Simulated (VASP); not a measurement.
Set up this calculation in VASP 6.6.1, as the native input.

| Item | Value |
| --- | --- |
| Task | single point |
| Functional | PBE |
| Potentials or basis | VASP PAW PBE potentials, release 64 (Al, N) |
| Cutoff | 520 eV |
| k mesh | 9 × 9 × 1 |
| Occupations | gaussian, width 0.02 eV |
| Spin | no spin polarisation |
| Dipole correction | yes |
| Further INCAR settings | ALGO = Normal; EDIFF = 1e-06; NBANDS = 11; NELMDL = -8 |

The structure of AlN lies in POSCAR:

```
AlN
1.0
    3.0820000000      0.0000000000      0.0000000000
   -1.5410000000      2.6690902944      0.0000000000
    0.0000000000      0.0000000000     28.0000000000
Al N
1 1
Direct
    0.3333333333      0.6666666667      0.5101964286
    0.6666666667      0.3333333333      0.4898035714
```

These files were run (other wordings do the same):

INCAR

```
ALGO     = Normal         # electronic algorithm
DIPOL    = 0.5 0.5 0.500
EDIFF    = 1E-6           # SCF threshold, eV
ENCUT    = 520            # plane-wave cutoff, eV
GGA      = PE             # functional
GGA_COMPAT= F            
IDIPOL   = 3            
ISIF     = 2              # what is computed and relaxed
ISMEAR   = 0              # smearing method
LASPH    = T              # aspherical terms in the spheres
LCHARG   = F              # write CHGCAR
LDIPOL   = T            
LREAL    = F              # projectors in reciprocal space
LWAVE    = F              # write WAVECAR
NBANDS   = 11             # bands
NELM     = 120            # most SCF steps
NELMDL   = -8           
PREC     = Accurate       # precision mode
SIGMA    = 0.02           # smearing width, eV
```

KPOINTS

```
k-points
0
Gamma
  9 9 1
```

Potentials or basis: VASP PAW PBE potentials, release 64 (Al, N).

The run is started by

```console
$ cat potpaw_PBE.64/Al/POTCAR potpaw_PBE.64/N/POTCAR > POTCAR
$ mpirun -np 1 vasp_std > vasp.out
```

Results of the run:

- Largest force: 3.316 eV/Å
- Band gap on the k mesh: 1.50 eV

Wall time 67 s on 1 thread of Intel(R) Xeon(R) Platinum 8375C CPU @ 2.90GHz (Ice Lake), on a shared host, peak memory 0.32 GiB.
